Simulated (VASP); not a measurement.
Set up this calculation in VASP 6.6.1, as the native input.

| Quantity | Value |
| --- | --- |
| Task | single point |
| Functional | PBEsol |
| Potentials or basis | VASP PAW PBE potentials, release 64 (Pt) |
| Cutoff | 500 eV |
| k mesh | 22 × 22 × 22 |
| Occupations | gaussian, width 0.15 eV |
| Spin | no spin polarisation |
| Dipole correction | no |
| Further INCAR settings | ALGO = Normal; EDIFF = 1e-06; NBANDS = 11 |

The structure of Pt lies in POSCAR:

```
Pt
1.0
   -1.5604567000      1.5604567000      1.5604567000
    1.5604567000     -1.5604567000      1.5604567000
    1.5604567000      1.5604567000     -1.5604567000
Pt
1
Direct
    0.0000000000      0.0000000000      0.0000000000
```

This isn't the form of Pt at room conditions, which is fcc.

This cell differs from its parent crystal: strain -0.015 along x and y, -0.015 along z.

The input as run:

INCAR

```
SYSTEM = Pt
PREC = Accurate
ENCUT = 500
EDIFF = 1E-6
ISMEAR = 0
SIGMA = 0.15
LREAL = .False.
LASPH = .True.
NELM = 120
ALGO = Normal
ISIF = 2
LWAVE = .False.
LCHARG = .True.
GGA = PS
LELF = .True.
LVHAR = .True.
NBANDS = 11
GGA_COMPAT = .False.
```

KPOINTS

```
Automatic mesh
0
Gamma
  22 22 22
  0 0 0
```

Potentials or basis: VASP PAW PBE potentials, release 64 (Pt).

Run with:

```bash
$ cat potpaw_PBE.64/Pt/POTCAR > POTCAR
$ mpirun -np 1 vasp_std > vasp.out
```

Results of the run:

```json
{"Pressure": "-0.2 GPa", "Band gap on the k mesh": "zero (bands 5 and 6 overlap by 2.30 eV)"}
```

Caveat: the cell differs from its parent crystal (strain -0.015 along x and y, -0.015 along z); the PAW data sets were made with another functional, which shifts forces and pressure a little; spin-orbit coupling is left out, which moves the levels of the heavy elements.

Wall time 40 s on 1 thread of Intel Xeon 8481C (shared host), peak memory 0.16 GiB.
